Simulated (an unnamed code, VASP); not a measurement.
BH4Pt: VASP beside the unnamed code

```
B H Pt
1.0
     0.00000    3.06597    3.06597
     3.06597    0.00000    3.06597
     3.06597    3.06597    0.00000
B H Pt
1 4 1
Direct
  0.50000 0.50000 0.50000
  0.61059 0.61059 0.61059
  0.61059 0.61059 0.16824
  0.61059 0.16824 0.61059
  0.16824 0.61059 0.61059
  0.25000 0.25000 0.25000
```

Alike in both runs: task single point; functional PBE; k mesh 6 × 6 × 6; occupations gaussian, width 0.1 eV; no spin polarisation.

|  | VASP | unnamed code |
| --- | --- | --- |
| version | VASP 6.6.1 | unnamed code |
| potentials or method | VASP PAW PBE potentials, release 64 (B, H, Pt) | scalar-relativistic, plane waves, PAW |
| plane-wave cutoff (eV) | 500 | 420 |
| valence electrons in the cell | 17 | 25 |

```csv
,VASP,unnamed code,unnamed code less VASP
gap on the k mesh at the Fermi level (eV),none,none,-
pressure (GPa),0.1,0.3,+0.20
rms of the force components (eV/Å),0.875,0.868,-0.0073
```

Atom by atom the forces differ by 0.007 eV/Å (rms over components). A gap of «none» marks a metal or a gap that the smearing closes. The functional is the same, so the differences come from potentials, cutoffs and numerics. VASP's potentials hold 17 valence electrons a cell and the unnamed code's 25, so a difference there can come from the potentials and not from the codes.

Spin-orbit coupling is off throughout.

Time and hardware:

- unnamed code: 1.7 s of wall time on 1 thread of an Arm Neoverse V2, started by `dft run input.yaml --threads 1 --pin off --max-ram 2560MiB --backend cpu --events-out ev --progress --plain --runs-dir out`.

Each time is that of a single run on a host shared with other jobs, which can slow it. A time includes anything else that the run computed. The unnamed code was a development build.
